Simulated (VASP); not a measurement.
# AlGaSb2 (P-4m2) in VASP: single point with PBEsol

Aim: the single point of AlGaSb2 with PBEsol.

All numbers are computed with VASP 6.6.1; they aren't measurements. Logs are shortened: lines on timing, memory, paths and dates and some standing lists are left out, and cuts for length are marked.

### 1 The cell of the first run

The structure is tetragonal, space group P-4m2 (No. 115). The conventional cell has a = 4.354 Å, b = 4.354 Å, c = 6.102 Å, α = 90.00°, β = 90.00°, γ = 90.00°. Within 3.5 Å of Ga (site symmetry -4m2) lie 4 Sb at 2.65 Å. Within 3.5 Å of Sb (site symmetry 2mm) lie 2 Ga at 2.65 Å and 2 Al at 2.66 Å. Al (site symmetry -4m2) has 4 Sb at 2.66 Å within 3.5 Å.

### 2 Single point, PBEsol

The input, INCAR:

```
SYSTEM = AlGaSb2
PREC = Accurate
ENCUT = 400
EDIFF = 1E-6
ISMEAR = -1
SIGMA = 0.05
LREAL = .False.
LASPH = .True.
NELM = 120
ALGO = Normal
ISIF = 2
LWAVE = .False.
LCHARG = .True.
GGA = PS
LELF = .True.
LVHAR = .True.
NBANDS = 21
GGA_COMPAT = .False.
```

The input, KPOINTS:

```
regular mesh
0
Gamma
  6 6 4
  0 0 0
```

The input, POSCAR:

```
AlGaSb2
1.0
    3.0786230000      3.0786230000      0.0000000000
   -3.0786230000      3.0786230000      0.0000000000
    0.0000000000      0.0000000000      6.1018885025
Ga Sb Al
1 2 1
Direct
    0.0000000000      0.0000000000      0.9984470000
    0.5000000000      0.0000000000      0.2471130000
    0.0000000000      0.5000000000      0.7497510000
    0.5000000000      0.5000000000      0.4984180000
```

Potentials or basis: VASP PAW PBE potentials, release 64 (Ga_d, Sb, Al).

On the command line:

```bash
$ cat potpaw_PBE.64/Ga_d/POTCAR potpaw_PBE.64/Sb/POTCAR potpaw_PBE.64/Al/POTCAR > POTCAR
$ mpirun -np 1 vasp_std > vasp.out
```

OUTCAR:

```text
SYSTEM = AlGaSb2
   PREC = Accurate
   ENCUT = 400
   EDIFF = 1E-6
   ISMEAR = -1
   LREAL = .False.
   LASPH = .True.
   NELM = 120
   ISIF = 2
   GGA = PS

 ion  position               nearest neighbor table
   1  0.000  0.000  0.998-   2 2.65   2 2.65   3 2.65   3 2.65
   2  0.500  0.000  0.247-   1 2.65   1 2.65   4 2.66   4 2.66
   3  0.000  0.500  0.750-   1 2.65   1 2.65   4 2.66   4 2.66
   4  0.500  0.500  0.498-   2 2.66   2 2.66   3 2.66   3 2.66

  LATTYP: Found a simple tetragonal cell.
 ALAT       =     4.3538304000
 C/A-ratio  =     1.4014988968

  Lattice vectors:

 A1 = (   3.0786230000,   3.0786230000,   0.0000000000)
 A2 = (  -3.0786230000,   3.0786230000,   0.0000000000)
 A3 = (   0.0000000000,   0.0000000000,   6.1018885025)

Analysis of symmetry for initial positions (statically):
=====================================================================
 Subroutine PRICEL returns:
 Original cell was already a primitive cell.

 Routine SETGRP: Setting up the symmetry group for a
 simple tetragonal supercell.

 Subroutine GETGRP returns: Found  4 space group operations
 (whereof  4 operations were pure point group operations)
 out of a pool of 16 trial point group operations.

The static configuration has the point symmetry C_2v.

Analysis of symmetry for dynamics (positions and initial velocities):
=====================================================================
 Subroutine PRICEL returns:
 Original cell was already a primitive cell.

 Routine SETGRP: Setting up the symmetry group for a
 simple tetragonal supercell.

 Subroutine GETGRP returns: Found  4 space group operations
 (whereof  4 operations were pure point group operations)
 out of a pool of 16 trial point group operations.

The dynamic configuration has the point symmetry C_2v.

 Subroutine INISYM returns: Found  4 space group operations
 (whereof  4 operations are pure point group operations),
 and found     1 'primitive' translations

----------------------------------------------------------------------------------------

                                     Primitive cell

  volume of cell :     115.6664

  direct lattice vectors                    reciprocal lattice vectors
     3.078623000  3.078623000  0.000000000     0.162410272  0.162410272  0.000000000
    -3.078623000  3.078623000  0.000000000    -0.162410272  0.162410272  0.000000000
     0.000000000  0.000000000  6.101888502     0.000000000  0.000000000  0.163883689

  length of vectors
     4.353830400  4.353830400  6.101888502     0.229682810  0.229682810  0.163883689

  position of ions in fractional coordinates (direct lattice)
     0.000000000  0.000000000  0.998447000
     0.500000000  0.000000000  0.247113000
     0.000000000  0.500000000  0.749751000
     0.500000000  0.500000000  0.498418000

  ion indices of the primitive-cell ions
   primitive index   ion index
                 1           1
                 2           2
                 3           3
                 4           4

----------------------------------------------------------------------------------------

 KPOINTS: regular mesh

Automatic generation of k-mesh.
 Grid dimensions read from file:
 generate k-points for:    6    6    4

 Generating k-lattice:

  Cartesian coordinates                     Fractional coordinates (reciprocal lattice)
     0.027068379  0.027068379  0.000000000     0.166666667  0.000000000  0.000000000
    -0.027068379  0.027068379  0.000000000     0.000000000  0.166666667  0.000000000
     0.000000000  0.000000000  0.040970922     0.000000000  0.000000000  0.250000000

  Length of vectors
     0.038280468  0.038280468  0.040970922

  Shift w.r.t. Gamma in fractional coordinates (k-lattice)
     0.000000000  0.000000000  0.000000000

 Subroutine IBZKPT returns following result:
 ===========================================

 Found     48 irreducible k-points:

 Following reciprocal coordinates:
            Coordinates               Weight
  0.000000  0.000000  0.000000      1.000000
  0.166667  0.000000  0.000000      2.000000
  0.000000  0.166667  0.000000      2.000000
  0.333333  0.000000  0.000000      2.000000
  0.000000  0.333333  0.000000      2.000000
  0.500000  0.000000  0.000000      1.000000
[... 16 lines left out ...]
  0.000000  0.500000  0.250000      2.000000
  0.166667  0.166667  0.250000      8.000000
 [... further k-points ...]
   k-points           NKPTS =     48   k-points in BZ     NKDIM =     48   number of bands    NBANDS=     21
   number of dos      NEDOS =    301   number of ions     NIONS =      4
   total plane-waves  NPLWV =  31360
   dimension x,y,z NGX =    28 NGY =   28 NGZ =   40
   dimension x,y,z NGXF=    56 NGYF=   56 NGZF=   80
   ions per type =               1   2   1
   NGX,Y,Z   is equivalent  to a cutoff of  10.69, 10.69, 10.90 a.u.
   NGXF,Y,Z  is equivalent  to a cutoff of  21.38, 21.38, 21.80 a.u.
 SYSTEM =  AlGaSb2
   PREC   = accura    normal or accurate (medium, high low for compatibility)
   ISTART =      0    job   : 0-new  1-cont  2-samecut
   ICHARG =      2    charge: 1-file 2-atom 10-const
   ISPIN  =      1    spin polarized calculation?
   LNONCOLLINEAR =      F non collinear calculations
   LSORBIT =      F    spin-orbit coupling
   LASPH  =      T    aspherical Exc in radial PAW
   ENCUT  =  400.0 eV  29.40 Ry    5.42 a.u.   7.10  7.10  9.95*2*pi/ulx,y,z
   NELM   =    120;   NELMIN=  2; NELMDL= -5     # of ELM steps
   EDIFF  = 0.1E-05   stopping-criterion for ELM
   LREAL  =      F    real-space projection
   EDIFFG = 0.1E-04   stopping-criterion for IOM
   NSW    =      0    number of steps for IOM
   IBRION =     -1    ionic relax: 0-MD 1-quasi-New 2-CG
   NFREE  =      0    steps in history (QN), initial steepest desc. (CG)
   ISIF   =      2    stress and relaxation
   ISYM   =      2    0-nonsym 1-usesym 2-fastsym
   POTIM  = 0.5000    time-step for ionic-motion
   TEBEG  =    0.0;   TEEND  =   0.0 temperature during run
   PSTRESS=    0.0 pullay stress
   NELECT =      26.0000    total number of electrons
   NUPDOWN=      -1.0000    fix difference up-down
   EMIN   =  10.00;   EMAX   =-10.00  energy-range for DOS
   EFERMI =   0.00;   METHOD = LEGACY
   ISMEAR =    -1;   SIGMA  =   0.05  broadening in eV -4-tet -1-fermi 0-gaus
   EFERMI_NEDOS =   21; number of points for ismear=-14 and -15
   IALGO  =     38    algorithm
   IMIX   =      4    mixing-type and parameters
     AMIX     =   0.40;   BMIX     =  1.00
     AMIX_MAG =   1.60;   BMIX_MAG =  1.00
  volume/ion in A,a.u.               =      28.92       195.14
  Fermi-wavevector in a.u.,A,eV,Ry     =   0.995398  1.881030 13.480892  0.990818
  Thomas-Fermi vector in A             =   2.127416
   LORBIT       =      0    0 simple, 1 ext, 2 COOP (PROOUT), +10 PAW based schemes
   GGA     = PS    functional components
   LHFCALC =     F    Hartree Fock is set to
   AEXX    =    0.0000 exact exchange contribution
   IVDW    =     0    specifies the selected vdW correction
   LEPSILON=     F    determine dielectric tensor
   LRPA    =     F    only Hartree local field effects (RPA)
 non-spin polarized calculation
  energy-cutoff  :      400.00
  volume of cell :      115.67
 maximum number of plane-waves:      2120
   NGX = 15   NGY = 15   NGZ = 19

 number of electron      26.0000019 magnetization

 Free energy of the ion-electron system (eV)
  ---------------------------------------------------
  ext. energy  EPLUGINS =         0.00000000
  ---------------------------------------------------
  free energy    TOTEN  =       -16.98852713 eV

  energy without entropy =      -16.98818240  energy(sigma->0) =      -16.98835477

 E-fermi :   4.8711     XC(G=0):  -9.0093

 val. band max:        4.6714650416   @ k =   0.0000   0.0000   0.0000
 cond. band min:       5.0613780204   @ k =   0.0000   0.5000   0.5000
 fundamental gap:      0.3899129788
 Fermi energy:         4.8711326187

 k-point     1 :       0.0000    0.0000    0.0000
  band No.  band energies     occupation
      1     -10.2044      2.00000
      2     -10.1727      2.00000
      3     -10.1727      2.00000
      4     -10.1425      2.00000
      5     -10.1302      2.00000
      6      -6.4406      2.00000
[... 13 lines left out ...]
     20      10.6160      0.00000
     21      12.5715      0.00000

 k-point     2 :       0.1667    0.0000    0.0000
  band No.  band energies     occupation
      1     -10.2018      2.00000
      2     -10.1761      2.00000
      3     -10.1724      2.00000
      4     -10.1415      2.00000
      5     -10.1312      2.00000
      6      -6.2621      2.00000
[... 13 lines left out ...]
     20      11.5297      0.00000
     21      11.5330      0.00000

 k-point     3 :       0.0000    0.1667    0.0000
  band No.  band energies     occupation
      1     -10.2018      2.00000
      2     -10.1761      2.00000
      3     -10.1724      2.00000
      4     -10.1415      2.00000
      5     -10.1312      2.00000
      6      -6.2621      2.00000
[... 13 lines left out ...]
     20      11.5298      0.00000
     21      11.5328      0.00000
[... 457 lines left out ...]
 k-point    23 :       0.0000    0.5000    0.2500
  band No.  band energies     occupation
      1     -10.1970      2.00000
      2     -10.1842      2.00000
      3     -10.1717      2.00000
      4     -10.1379      2.00000
      5     -10.1345      2.00000
      6      -5.0992      2.00000
[... 13 lines left out ...]
     20      11.2783      0.00000
     21      11.5555      0.00000

 k-point    24 :       0.1667    0.1667    0.2500
  band No.  band energies     occupation
      1     -10.2000      2.00000
      2     -10.1788      2.00000
      3     -10.1721      2.00000
      4     -10.1406      2.00000
      5     -10.1324      2.00000
      6      -5.9008      2.00000
[... 13 lines left out ...]
     20       9.3852      0.00000
     21      11.1165      0.00000

 [... further k-points ...]

------------------------ aborting loop because EDIFF is reached ----------------------------------------

  FORCE on cell =-STRESS in cart. coord.  units (eV):
  Direction    XX          YY          ZZ          XY          YZ          ZX
  --------------------------------------------------------------------------------------
  -------------------------------------------------------------------------------------
  Total       -0.0282502     -0.0282502      0.1099131     -0.0000229      0.0000000      0.0000000
  in kB       -0.3913139     -0.3913139      1.5224838     -0.0003167      0.0000000      0.0000000
  external PRESSURE =       0.2466187 kB  Pullay stress =       0.0000000 kB

 VOLUME and BASIS-vectors are now :
 -----------------------------------------------------------------------------
  energy-cutoff  :      400.00
  volume of cell :      115.67
      direct lattice vectors                 reciprocal lattice vectors
     3.078623000  3.078623000  0.000000000     0.162410272  0.162410272  0.000000000
    -3.078623000  3.078623000  0.000000000    -0.162410272  0.162410272  0.000000000
     0.000000000  0.000000000  6.101888502     0.000000000  0.000000000  0.163883689

 POSITION                                       TOTAL-FORCE (eV/Angst)
 -----------------------------------------------------------------------------------
      0.00000      0.00000      6.09241         0.000000      0.000000     -0.001063
      1.53931      1.53931      1.50786        -0.000000     -0.000000     -0.022921
     -1.53931      1.53931      4.57490        -0.000000     -0.000000      0.022975
      0.00000      3.07862      3.04129        -0.000000     -0.000000      0.001009
 -----------------------------------------------------------------------------------
    total drift:                                0.000000     -0.000000     -0.000246

  FREE ENERGIE OF THE ION-ELECTRON SYSTEM (eV)
  ---------------------------------------------------
  free  energy   TOTEN  =       -16.9885271305 eV

  energy  without entropy=      -16.9881823995  energy(sigma->0) =      -16.98835477
```

It took 60 s on 1 thread of Intel Xeon 8481C, shared host; peak memory 0.23 GiB.

Results:

- Free energy: -16.9885 eV
- Pressure: 0.0 GPa
- Largest force: 0.023 eV/Å
- Band gap on the k mesh: 0.39 eV (least direct gap 0.48 eV)

Forces in eV/Å, atoms in the order of the input:
```
Ga   0.000  0.000 -0.001
Sb   0.000  0.000 -0.023
Sb   0.000  0.000  0.023
Al   0.000  0.000  0.001
```

Levels at points of the mesh, in eV from the valence-band top:
```
           k point  band 9  band 10  band 11  band 12  band 13  band 14  band 15  band 16  band 17  band 18
(0.00, 0.00, 0.00)   -2.43    -2.43    -0.02    -0.02     0.00     0.48     1.14     1.34     2.90     2.92
(0.50, 0.00, 0.00)   -4.63    -3.02    -3.00    -1.14    -1.14     2.04     2.30     4.56     4.64     4.64
(0.00, 0.50, 0.00)   -4.63    -3.02    -3.00    -1.14    -1.14     2.04     2.30     4.56     4.64     4.64
(0.50, 0.50, 0.00)   -5.67    -2.38    -2.38    -2.37    -2.36     0.79     1.15     1.15     1.47     8.51
(0.00, 0.00, 0.50)   -3.22    -1.64    -1.64    -1.48    -1.48     1.15     1.58     2.80     2.88     5.28
(0.50, 0.00, 0.50)   -5.62    -1.08    -1.05    -1.04    -0.97     0.39     1.23     3.59     3.60     3.72
(0.00, 0.50, 0.50)   -5.62    -1.08    -1.05    -1.04    -0.97     0.39     1.23     3.59     3.60     3.72
(0.50, 0.50, 0.50)   -5.45    -3.26    -3.18    -2.96    -2.96     3.87     4.01     4.01     4.30     4.54
```

Caveat: semilocal functionals underestimate gaps, and a narrow one can read as zero; the PAW data sets were made with another functional, which shifts forces and pressure a little; spin-orbit coupling is left out, which moves the levels of the heavy elements. A k mesh can miss the band edges.
